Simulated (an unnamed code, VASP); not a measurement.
## WSO in VASP and in the unnamed code

```
W O S
1.0
     2.99207    0.00000    0.00000
    -1.49604    2.59121    0.00000
     0.00000    0.00000   30.21242
W O S
1 1 1
Direct
  0.33333 0.66667 0.30307
  0.66667 0.33333 0.34127
  0.66667 0.33333 0.24934
```

Alike in both runs: task single point; functional PBE; k mesh 9 × 9 × 1; no spin polarisation.

```csv
,VASP,unnamed code
version,VASP 6.6.1,unnamed code
potentials or method,"VASP PAW PBE potentials, release 64 (W_sv, O, S)","plane waves, PAW"
plane-wave cutoff (eV),520,420
occupations,"gaussian, width 0.01 eV",fixed
valence electrons in the cell,26,26
```

|  | VASP | unnamed code | unnamed code less VASP |
| --- | --- | --- | --- |
| gap on the k mesh at the Fermi level (eV) | 1.54 | 1.55 | +0.003 |

The unnamed code's warnings: xc potential rough in thin density.

Neither program's run includes spin-orbit coupling.

Run times:

- unnamed code: 20 s of wall time on 2 threads of an AMD EPYC 7R13 (Zen 3), started by `dft run input.yaml --threads 2 --pin off --max-ram 20275MiB --backend cpu --events-out ev --progress --plain --runs-dir out`.

Each time is that of a single run on a host shared with other jobs, which can slow it. A time includes anything else that the run computed. The unnamed code was a development build. These times show the scale of the cost.
